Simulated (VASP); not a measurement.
# MoS2 in VASP: notebook

Runs on MoS2. Level: PBE. Tasks: single point.

All numbers are computed with VASP 6.6.1; they aren't measurements. Logs are shortened: lines on timing, memory, paths and dates and some standing lists are left out, and cuts for length are marked.

### Step 1. The cell of the first run

The cell holds a slab with vacuum, 6 atoms: a = 3.172 Å, b = 3.172 Å, c = 43.380 Å, α = 90.00°, β = 90.00°, γ = 120.00°.

### Step 2. Single point, PBE

The input, INCAR:

```
SYSTEM = MoS2
ALGO = Normal
DIPOL = 0.5 0.5 0.323
EDIFF = 1E-6
ENCUT = 400
GGA = PE
GGA_COMPAT = .False.
IDIPOL = 3
ISIF = 2
ISMEAR = 0
LASPH = .True.
LCHARG = .False.
LDIPOL = .True.
LREAL = .False.
LWAVE = .False.
NBANDS = 35
NELM = 120
NELMDL = -8
PREC = Accurate
SIGMA = 0.01
```

The input, KPOINTS:

```
k-points
0
Gamma
  6 6 1
  0 0 0
```

The input, POSCAR:

```
MoS2
1.0
    3.1715643122      0.0000000000      0.0000000000
   -1.5857821561      2.7466552641      0.0000000000
    0.0000000000      0.0000000000     43.3800358432
Mo S
2 4
Direct
    0.3333333333      0.6666666667      0.2443413240
    0.0000000000      0.0000000000      0.4011168795
    0.6666666667      0.3333333333      0.2802092587
    0.6666666667      0.3333333333      0.2084735907
    0.6666666667      0.3333333333      0.4369846127
    0.6666666667      0.3333333333      0.3652489447
```

Potentials or basis: VASP PAW PBE potentials, release 64 (Mo_sv, S).

On the command line:

```
> cat potpaw_PBE.64/Mo_sv/POTCAR potpaw_PBE.64/S/POTCAR > POTCAR
> mpirun -np 1 vasp_std > vasp.out
```

OUTCAR:

```text
SYSTEM = MoS2
   EDIFF = 1E-6
   ENCUT = 400
   GGA = PE
   ISIF = 2
   ISMEAR = 0
   LASPH = .True.
   LREAL = .False.
   NELM = 120
   NELMDL = -8
   PREC = Accurate

 ion  position               nearest neighbor table
   1  0.333  0.667  0.244-   4 2.40   4 2.40   4 2.40   3 2.40   3 2.40   3 2.40
   2  0.000  0.000  0.401-   5 2.40   5 2.40   5 2.40   6 2.40   6 2.40   6 2.40
   3  0.667  0.333  0.280-   1 2.40   1 2.40   1 2.40
   4  0.667  0.333  0.208-   1 2.40   1 2.40   1 2.40
   5  0.667  0.333  0.437-   2 2.40   2 2.40   2 2.40
   6  0.667  0.333  0.365-   2 2.40   2 2.40   2 2.40

  LATTYP: Found a hexagonal cell.
 ALAT       =     3.1715643122
 C/A-ratio  =    13.6778042546

  Lattice vectors:

 A1 = (   3.1715643122,   0.0000000000,   0.0000000000)
 A2 = (  -1.5857821561,   2.7466552641,   0.0000000000)
 A3 = (   0.0000000000,   0.0000000000,  43.3800358432)

Analysis of symmetry for initial positions (statically):
=====================================================================
 Subroutine PRICEL returns:
 Original cell was already a primitive cell.

 Routine SETGRP: Setting up the symmetry group for a
 hexagonal supercell.

 Subroutine GETGRP returns: Found 12 space group operations
 (whereof  6 operations were pure point group operations)
 out of a pool of 24 trial point group operations.

The static configuration has the point symmetry C_3v.
 The point group associated with its full space group is D_3d.

Analysis of symmetry for dynamics (positions and initial velocities):
=====================================================================
 Subroutine PRICEL returns:
 Original cell was already a primitive cell.

 Routine SETGRP: Setting up the symmetry group for a
 hexagonal supercell.

 Subroutine GETGRP returns: Found 12 space group operations
 (whereof  6 operations were pure point group operations)
 out of a pool of 24 trial point group operations.

The dynamic configuration has the point symmetry C_3v.
 The point group associated with its full space group is D_3d.

 Subroutine INISYM returns: Found 12 space group operations
 (whereof  6 operations are pure point group operations),
 and found     1 'primitive' translations

----------------------------------------------------------------------------------------

                                     Primitive cell

  volume of cell :     377.8919

  direct lattice vectors                    reciprocal lattice vectors
     3.171564312  0.000000000  0.000000000     0.315301820  0.182039591  0.000000000
    -1.585782156  2.746655264  0.000000000     0.000000000  0.364079181  0.000000000
     0.000000000  0.000000000 43.380035843     0.000000000  0.000000000  0.023052079

  length of vectors
     3.171564312  3.171564312 43.380035843     0.364079181  0.364079181  0.023052079

  position of ions in fractional coordinates (direct lattice)
     0.333333333  0.666666667  0.244341324
     0.000000000  0.000000000  0.401116880
     0.666666667  0.333333333  0.280209259
     0.666666667  0.333333333  0.208473591
     0.666666667  0.333333333  0.436984613
     0.666666667  0.333333333  0.365248945

  ion indices of the primitive-cell ions
   primitive index   ion index
                 1           1
                 2           2
                 3           3
                 4           4
                 5           5
                 6           6

----------------------------------------------------------------------------------------

 KPOINTS: k-points

Automatic generation of k-mesh.
 Grid dimensions read from file:
 generate k-points for:    6    6    1

 Generating k-lattice:

  Cartesian coordinates                     Fractional coordinates (reciprocal lattice)
     0.052550303  0.030339932  0.000000000     0.166666667  0.000000000  0.000000000
     0.000000000  0.060679864  0.000000000     0.000000000  0.166666667  0.000000000
     0.000000000  0.000000000  0.023052079     0.000000000  0.000000000  1.000000000

  Length of vectors
     0.060679864  0.060679864  0.023052079

  Shift w.r.t. Gamma in fractional coordinates (k-lattice)
     0.000000000  0.000000000  0.000000000

 Subroutine IBZKPT returns following result:
 ===========================================

 Found      7 irreducible k-points:

 Following reciprocal coordinates:
            Coordinates               Weight
  0.000000  0.000000  0.000000      1.000000
  0.166667  0.000000  0.000000      6.000000
  0.333333  0.000000  0.000000      6.000000
  0.500000 -0.000000  0.000000      3.000000
  0.166667  0.166667  0.000000      6.000000
  0.333333  0.166667  0.000000     12.000000
  0.333333  0.333333  0.000000      2.000000
   k-points           NKPTS =      7   k-points in BZ     NKDIM =      7   number of bands    NBANDS=     35
   number of dos      NEDOS =    301   number of ions     NIONS =      6
   total plane-waves  NPLWV = 165888
   dimension x,y,z NGX =    24 NGY =   24 NGZ =  288
   dimension x,y,z NGXF=    48 NGYF=   48 NGZF=  576
   ions per type =               2   4
   NGX,Y,Z   is equivalent  to a cutoff of  12.58, 12.58, 11.04 a.u.
   NGXF,Y,Z  is equivalent  to a cutoff of  25.16, 25.16, 22.07 a.u.
 SYSTEM =  MoS2
   PREC   = accura    normal or accurate (medium, high low for compatibility)
   ISTART =      0    job   : 0-new  1-cont  2-samecut
   ICHARG =      2    charge: 1-file 2-atom 10-const
   ISPIN  =      1    spin polarized calculation?
   LNONCOLLINEAR =      F non collinear calculations
   LSORBIT =      F    spin-orbit coupling
   LASPH  =      T    aspherical Exc in radial PAW
   ENCUT  =  400.0 eV  29.40 Ry    5.42 a.u.   5.17  5.17 70.74*2*pi/ulx,y,z
   NELM   =    120;   NELMIN=  2; NELMDL= -8     # of ELM steps
   EDIFF  = 0.1E-05   stopping-criterion for ELM
   LREAL  =      F    real-space projection
   EDIFFG = 0.1E-04   stopping-criterion for IOM
   NSW    =      0    number of steps for IOM
   IBRION =     -1    ionic relax: 0-MD 1-quasi-New 2-CG
   NFREE  =      0    steps in history (QN), initial steepest desc. (CG)
   ISIF   =      2    stress and relaxation
   ISYM   =      2    0-nonsym 1-usesym 2-fastsym
   POTIM  = 0.5000    time-step for ionic-motion
   TEBEG  =    0.0;   TEEND  =   0.0 temperature during run
   PSTRESS=    0.0 pullay stress
   NELECT =      52.0000    total number of electrons
   NUPDOWN=      -1.0000    fix difference up-down
   EMIN   =  10.00;   EMAX   =-10.00  energy-range for DOS
   EFERMI =   0.00;   METHOD = LEGACY
   ISMEAR =     0;   SIGMA  =   0.01  broadening in eV -4-tet -1-fermi 0-gaus
   EFERMI_NEDOS =   21; number of points for ismear=-14 and -15
   IALGO  =     38    algorithm
   IMIX   =      4    mixing-type and parameters
     AMIX     =   0.40;   BMIX     =  1.00
     AMIX_MAG =   1.60;   BMIX_MAG =  1.00
  volume/ion in A,a.u.               =      62.98       425.02
  Fermi-wavevector in a.u.,A,eV,Ry     =   0.845188  1.597174  9.719228  0.714343
  Thomas-Fermi vector in A             =   1.960336
   LORBIT       =      0    0 simple, 1 ext, 2 COOP (PROOUT), +10 PAW based schemes
   GGA     = PE    functional components
   LHFCALC =     F    Hartree Fock is set to
   AEXX    =    0.0000 exact exchange contribution
   IVDW    =     0    specifies the selected vdW correction
   LEPSILON=     F    determine dielectric tensor
   LRPA    =     F    only Hartree local field effects (RPA)
 non-spin polarized calculation
 Gauss-broadening in eV      SIGMA  =   0.01
  energy-cutoff  :      400.00
  volume of cell :      377.89
 maximum number of plane-waves:      6890
 NGX is ok and might be reduce to    24
   NGX = 11   NGY = 11   NGZ =141

 number of electron      51.9999999 magnetization

 dipolmoment           0.000000      0.000000      0.000001 electrons x Angstroem

 Free energy of the ion-electron system (eV)
  ---------------------------------------------------
  ext. energy  EPLUGINS =         0.00000000
  ---------------------------------------------------
  free energy    TOTEN  =       -43.66983039 eV

  energy without entropy =      -43.66983039  energy(sigma->0) =      -43.66983039

 E-fermi :  -1.9781     XC(G=0):  -3.3659

 val. band max:       -2.0569768525   @ k =   0.0000   0.0000   0.0000
 cond. band min:      -0.6102730451   @ k =   0.3333   0.3333   0.0000
 fundamental gap:      1.4467038075
 Fermi energy:        -1.9781131014

 k-point     1 :       0.0000    0.0000    0.0000
  band No.  band energies     occupation
      1     -63.1434      2.00000
      2     -63.1434      2.00000
      3     -37.2996      2.00000
      4     -37.2993      2.00000
      5     -37.0794      2.00000
      6     -37.0794      2.00000
[... 27 lines left out ...]
     34       0.7755      0.00000
     35       3.1808      0.00000

 k-point     2 :       0.1667    0.0000    0.0000
  band No.  band energies     occupation
      1     -63.1336      2.00000
      2     -63.1336      2.00000
      3     -37.2801      2.00000
      4     -37.2799      2.00000
      5     -37.1781      2.00000
      6     -37.1780      2.00000
[... 27 lines left out ...]
     34       1.1129      0.00000
     35       3.7568      0.00000

 k-point     3 :       0.3333    0.0000    0.0000
  band No.  band energies     occupation
      1     -63.1139      2.00000
      2     -63.1139      2.00000
      3     -37.3714      2.00000
      4     -37.3714      2.00000
      5     -37.2409      2.00000
      6     -37.2409      2.00000
[... 27 lines left out ...]
     34       1.8737      0.00000
     35       4.9820      0.00000

 k-point     4 :       0.5000   -0.0000    0.0000
  band No.  band energies     occupation
      1     -63.1040      2.00000
      2     -63.1040      2.00000
      3     -37.4656      2.00000
      4     -37.4656      2.00000
      5     -37.2212      2.00000
      6     -37.2212      2.00000
[... 27 lines left out ...]
     34       2.1046      0.00000
     35       3.6370      0.00000

 k-point     5 :       0.1667    0.1667    0.0000
  band No.  band energies     occupation
      1     -63.1188      2.00000
      2     -63.1188      2.00000
      3     -37.3054      2.00000
      4     -37.3054      2.00000
      5     -37.2508      2.00000
      6     -37.2507      2.00000
[... 27 lines left out ...]
     34       1.9588      0.00000
     35       4.7465      0.00000

 k-point     6 :       0.3333    0.1667    0.0000
  band No.  band energies     occupation
      1     -63.1040      2.00000
      2     -63.1040      2.00000
      3     -37.4176      2.00000
      4     -37.4176      2.00000
      5     -37.2213      2.00000
      6     -37.2213      2.00000
[... 27 lines left out ...]
     34       2.2402      0.00000
     35       4.4918      0.00000

 k-point     7 :       0.3333    0.3333    0.0000
  band No.  band energies     occupation
      1     -63.0991      2.00000
      2     -63.0991      2.00000
      3     -37.3707      2.00000
      4     -37.3707      2.00000
      5     -37.3258      2.00000
      6     -37.3258      2.00000
[... 27 lines left out ...]
     34       2.7610      0.00000
     35       4.7898      0.00000

------------------------ aborting loop because EDIFF is reached ----------------------------------------

 vacuum level on the upper side and lower side of the slab       (xc-potential included)        -0.126        -0.125

  FORCE on cell =-STRESS in cart. coord.  units (eV):
  Direction    XX          YY          ZZ          XY          YZ          ZX
  --------------------------------------------------------------------------------------
  -------------------------------------------------------------------------------------
  Total        0.9758701      0.9758701      1.3960143     -0.0000000      0.0000000      0.0000000
  in kB        4.1374716      4.1374716      5.9187890     -0.0000000      0.0000000      0.0000000
  external PRESSURE =       4.7312441 kB  Pullay stress =       0.0000000 kB

 VOLUME and BASIS-vectors are now :
 -----------------------------------------------------------------------------
  energy-cutoff  :      400.00
  volume of cell :      377.89
      direct lattice vectors                 reciprocal lattice vectors
     3.171564312  0.000000000  0.000000000     0.315301820  0.182039591  0.000000000
    -1.585782156  2.746655264  0.000000000     0.000000000  0.364079181  0.000000000
     0.000000000  0.000000000 43.380035843     0.000000000  0.000000000  0.023052079

 POSITION                                       TOTAL-FORCE (eV/Angst)
 -----------------------------------------------------------------------------------
     -0.00000      1.83110     10.59954        -0.000000      0.000000     -0.015055
      0.00000      0.00000     17.40046         0.000000     -0.000000      0.015055
      1.58578      0.91555     12.15549         0.000000      0.000000      0.136615
      1.58578      0.91555      9.04359         0.000000     -0.000000     -0.206041
      1.58578      0.91555     18.95641        -0.000000      0.000000      0.206041
      1.58578      0.91555     15.84451        -0.000000     -0.000000     -0.136615
 -----------------------------------------------------------------------------------
    total drift:                               -0.000000     -0.000000      0.000072

  FREE ENERGIE OF THE ION-ELECTRON SYSTEM (eV)
  ---------------------------------------------------
  free  energy   TOTEN  =       -43.6698303853 eV

  energy  without entropy=      -43.6698303853  energy(sigma->0) =      -43.66983039

 vacuum level on the upper side and lower side of the slab         3.519         3.519
```

It took 5.6 min on 1 thread of Intel Xeon 8481C, shared host; peak memory 0.39 GiB.

Results:

- Free energy: -43.6698 eV
- Largest force: 0.206 eV/Å
- Band gap on the k mesh: 1.45 eV (least direct gap 1.71 eV)

Forces on the atoms (eV/Å):
```
Mo   0.000  0.000 -0.015
Mo   0.000  0.000  0.015
S    0.000  0.000  0.137
S    0.000  0.000 -0.206
S    0.000  0.000  0.206
S    0.000  0.000 -0.137
```

Levels at points of the mesh, in eV from the valence-band top:
| k point | band 22 | band 23 | band 24 | band 25 | band 26 | band 27 | band 28 | band 29 | band 30 | band 31 |
| --- | --- | --- | --- | --- | --- | --- | --- | --- | --- | --- |
| (0.00, 0.00, 0.00) | -1.76 | -1.76 | -1.74 | -0.40 | 0.00 | 2.54 | 2.54 | 2.56 | 2.56 | 2.80 |
| (0.50, 0.00, 0.00) | -2.00 | -1.23 | -1.21 | -0.94 | -0.80 | 2.04 | 2.04 | 2.52 | 2.58 | 3.67 |

### Step 3. Single point, PBE

The input, INCAR:

```
PREC = Accurate
ENCUT = 400
EDIFF = 1E-6
ISMEAR = 0
SIGMA = 0.2
LREAL = False
LASPH = True
NELM = 120
ALGO = Normal
ISIF = 2
LWAVE = False
LCHARG = False
LDIPOL = True
IDIPOL = 3
DIPOL = 0.5 0.5 0.323
GGA = PE
NBANDS = 35
GGA_COMPAT = False
NELMDL = -8
```

The input, KPOINTS:

```
regular mesh
0
Gamma
  6 6 1
```

POSCAR is that of step 2.

Potentials or basis: VASP PAW PBE potentials, release 64 (Mo_sv, S).

On the command line:

```
> cat potpaw_PBE.64/Mo_sv/POTCAR potpaw_PBE.64/S/POTCAR > POTCAR
> mpirun -np 1 vasp_std > vasp.out
```

OUTCAR:

```text
PREC = Accurate
   ENCUT = 400
   EDIFF = 1E-6
   ISMEAR = 0
   LREAL = False
   LASPH = True
   NELM = 120
   ISIF = 2
   GGA = PE
   NELMDL = -8

 ion  position               nearest neighbor table
   1  0.333  0.667  0.244-   4 2.40   4 2.40   4 2.40   3 2.40   3 2.40   3 2.40
   2  0.000  0.000  0.401-   5 2.40   5 2.40   5 2.40   6 2.40   6 2.40   6 2.40
   3  0.667  0.333  0.280-   1 2.40   1 2.40   1 2.40
   4  0.667  0.333  0.208-   1 2.40   1 2.40   1 2.40
   5  0.667  0.333  0.437-   2 2.40   2 2.40   2 2.40
   6  0.667  0.333  0.365-   2 2.40   2 2.40   2 2.40

  LATTYP: Found a hexagonal cell.
 ALAT       =     3.1715643122
 C/A-ratio  =    13.6778042546

  Lattice vectors:

 A1 = (   3.1715643122,   0.0000000000,   0.0000000000)
 A2 = (  -1.5857821561,   2.7466552641,   0.0000000000)
 A3 = (   0.0000000000,   0.0000000000,  43.3800358432)

Analysis of symmetry for initial positions (statically):
=====================================================================
 Subroutine PRICEL returns:
 Original cell was already a primitive cell.

 Routine SETGRP: Setting up the symmetry group for a
[... 172 lines left out ...]
      1     -63.1434      2.00000
      2     -63.1434      2.00000
      3     -37.2996      2.00000
      4     -37.2993      2.00000
      5     -37.0794      2.00000
      6     -37.0794      2.00000
[... 255 lines left out ...]
     34       2.7610      0.00000
     35       4.7898      0.00000

------------------------ aborting loop because EDIFF is reached ----------------------------------------

 vacuum level on the upper side and lower side of the slab       (xc-potential included)        -0.126        -0.125

  FORCE on cell =-STRESS in cart. coord.  units (eV):
  Direction    XX          YY          ZZ          XY          YZ          ZX
  --------------------------------------------------------------------------------------
  -------------------------------------------------------------------------------------
  Total        0.9758702      0.9758702      1.3960138      0.0000000      0.0000000      0.0000000
  in kB        4.1374720      4.1374720      5.9187871      0.0000000      0.0000000      0.0000000
  external PRESSURE =       4.7312437 kB  Pullay stress =       0.0000000 kB

 VOLUME and BASIS-vectors are now :
 -----------------------------------------------------------------------------
  energy-cutoff  :      400.00
  volume of cell :      377.89
      direct lattice vectors                 reciprocal lattice vectors
     3.171564312  0.000000000  0.000000000     0.315301820  0.182039591  0.000000000
    -1.585782156  2.746655264  0.000000000     0.000000000  0.364079181  0.000000000
     0.000000000  0.000000000 43.380035843     0.000000000  0.000000000  0.023052079

 POSITION                                       TOTAL-FORCE (eV/Angst)
 -----------------------------------------------------------------------------------
     -0.00000      1.83110     10.59954         0.000000     -0.000000     -0.015055
      0.00000      0.00000     17.40046         0.000000      0.000000      0.015055
      1.58578      0.91555     12.15549        -0.000000      0.000000      0.136615
      1.58578      0.91555      9.04359         0.000000      0.000000     -0.206041
      1.58578      0.91555     18.95641        -0.000000     -0.000000      0.206041
      1.58578      0.91555     15.84451         0.000000     -0.000000     -0.136615
 -----------------------------------------------------------------------------------
    total drift:                               -0.000000     -0.000000      0.000072

  FREE ENERGIE OF THE ION-ELECTRON SYSTEM (eV)
  ---------------------------------------------------
  free  energy   TOTEN  =       -43.6698303860 eV

  energy  without entropy=      -43.6698303600  energy(sigma->0) =      -43.66983037

 vacuum level on the upper side and lower side of the slab         3.519         3.519
```

Run time: 1.9 min. Hardware: 1 thread of Intel Xeon 8481C, shared host; peak memory 0.39 GiB.

Results:

* Free energy: -43.6698 eV
* Largest force: 0.206 eV/Å
* Band gap on the k mesh: 1.45 eV (least direct gap 1.71 eV)

Forces in eV/Å, atoms in the order of the input:
```
Mo   0.000  0.000 -0.015
Mo   0.000  0.000  0.015
S    0.000  0.000  0.137
S    0.000  0.000 -0.206
S    0.000  0.000  0.206
S    0.000  0.000 -0.137
```
